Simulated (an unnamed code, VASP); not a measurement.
**One calculation of ZnO, two programs**

```
Zn O
1.0
     3.25531    0.00000    0.00000
    -1.62766    2.81918    0.00000
     0.00000    0.00000    5.25708
Zn O
2 2
Cartesian
  0.0000 1.8795 0.0109
  1.6277 0.9397 2.6394
  0.0000 1.8795 2.0026
  1.6277 0.9397 4.6311
```

Alike in both runs: functional PBE; dispersion D3(BJ); k mesh 9 × 9 × 6; occupations gaussian, width 0.02 eV; no spin polarisation.

The unnamed code relaxed the structure, and its values are those at the end. VASP's run is a single point on that final structure, the one shown.

```csv
,VASP,unnamed code
version,VASP 6.6.1,unnamed code
potentials or method,"VASP PAW PBE potentials, release 64 (Zn, O)","scalar-relativistic, plane waves, PAW"
plane-wave cutoff (eV),600,420
valence electrons in the cell,36,36
```

|  | VASP | unnamed code | unnamed code less VASP |
| --- | --- | --- | --- |
| gap on the k mesh at the Fermi level (eV) | 0.76 | 0.77 | +0.012 |
| least direct gap on the mesh (eV) | 0.76 | 0.77 | +0.012 |
| pressure (GPa) | 0.8 | 0.0 | -0.78 |

Cost of the runs:

|  | unnamed code | VASP |
| --- | --- | --- |
| wall time | 50 s | not given |
| run on | 2 threads | 1 core |
| processor | Intel Xeon at 2.6 GHz (Ice Lake) | Intel Xeon 8259CL |
| launch command | `dft run input.yaml --threads 2 --pin off --max-ram 6144MiB --backend cpu --events-out ev --progress --plain --runs-dir out` | `mpirun -np 1 vasp_std > vasp.out` |

Each run was timed once on a shared host, so it is rough. The unnamed code's time covers its whole relaxation, of 7 steps. The unnamed code was a development build.
